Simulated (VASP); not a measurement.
A run of VASP 6.6.1:

The input INCAR:

```
PREC     = Accurate       # precision mode
ENCUT    = 520            # plane-wave cutoff, eV
EDIFF    = 1E-6           # SCF threshold, eV
ISMEAR   = 0              # smearing method
SIGMA    = 0.01           # smearing width, eV
LREAL    = False          # projectors in reciprocal space
LASPH    = True           # aspherical terms in the spheres
NELM     = 60             # most SCF steps
ALGO     = Normal         # electronic algorithm
ISIF     = 2              # what is computed and relaxed
LWAVE    = False          # write WAVECAR
LCHARG   = True           # write CHGCAR
GGA      = PE             # functional
LELF     = True           # ELF
LVHAR    = True         
NBANDS   = 22             # bands
```

KPOINTS

```
regular mesh
0
Gamma
  6 6 6
```

POSCAR

```
Na2IF
1.0
    2.0535599855      1.1856234104      6.7292500808
   -2.0535599855      1.1856234104      6.7292500808
    0.0000000000     -2.3712468209      6.7292500808
F I Na
1 1 2
Direct
    1.0000000000      0.0000000000      0.0000000000
    0.5000000000      0.5000000000      0.5000000000
    0.2713350416      0.2713350416      0.2713350416
    0.7286649584      0.7286649584      0.7286649584
```

Potentials or basis: VASP PAW PBE potentials, release 64 (F, I, Na_pv).

Command:

```sh
$ cat potpaw_PBE.64/F/POTCAR potpaw_PBE.64/I/POTCAR potpaw_PBE.64/Na_pv/POTCAR > POTCAR
$ mpirun -np 1 vasp_std > vasp.out
```

Hardware: 1 thread of Intel Xeon 8259CL, with other jobs on the host.

**Question.** How long does it take, and how much memory?

**Answer.** Wall time 5.6 min on 1 thread of Intel Xeon 8259CL, with other jobs on the host, peak memory 0.41 GiB. Counts: scf iterations 13, k points 32.
